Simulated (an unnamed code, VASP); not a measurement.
ZrHCl4: VASP beside the unnamed code

```
Zr H Cl
1.0
     4.36931    0.00000    0.00000
     0.00000    4.36931    0.00000
     0.00000    0.00000    6.51785
Zr H Cl
1 1 4
Cartesian
  0.0000 0.0000 0.0000
  2.1847 2.1847 3.2589
  2.1847 0.0000 5.0019
  0.0000 2.1847 1.5160
  2.1847 0.0000 1.5160
  0.0000 2.1847 5.0019
```

Change from the starting cell: species swapped into the Na4TeSe type (P4/mmm, No. 123).

Alike in both runs: functional PBE; k mesh 8 × 8 × 6; occupations gaussian, width 0.1 eV; no spin polarisation.

The unnamed code relaxed the structure, and its values are those at the end. VASP's run is a single point on that final structure, the one shown.

|  | VASP | unnamed code |
| --- | --- | --- |
| version | VASP 6.6.1 | unnamed code |
| potentials or method | VASP PAW PBE potentials, release 64 (Zr_sv, H, Cl) | scalar-relativistic, plane waves, PAW |
| plane-wave cutoff (eV) | 520 | 420 |
| valence electrons in the cell | 41 | 41 |

|  | VASP | unnamed code | unnamed code less VASP |
| --- | --- | --- | --- |
| gap on the k mesh at the Fermi level (eV) | none | none | - |
| pressure (GPa) | -0.1 | 0.0 | +0.10 |

A gap of «none» marks a metal or a gap that the smearing closes. With one functional, cell and mesh, what is left measures potentials, basis and numerics.

Time and hardware:

|  | VASP | unnamed code |
| --- | --- | --- |
| wall time | not given | 43 s |
| run on | 1 core | 1 thread |
| processor | Intel Xeon Platinum 8259CL (Skylake/Cascade Lake) | Arm Neoverse V2 |
| launch command | `mpirun -np 1 vasp_std > vasp.out` | `dft run input.yaml --threads 1 --pin off --max-ram 2560MiB --backend cpu --events-out ev --progress --plain --runs-dir out` |

Each time is that of a single run on a host shared with other jobs, which can slow it. The unnamed code's time covers its whole relaxation, of 4 steps. The unnamed code was a development build. These times show the scale of the cost.
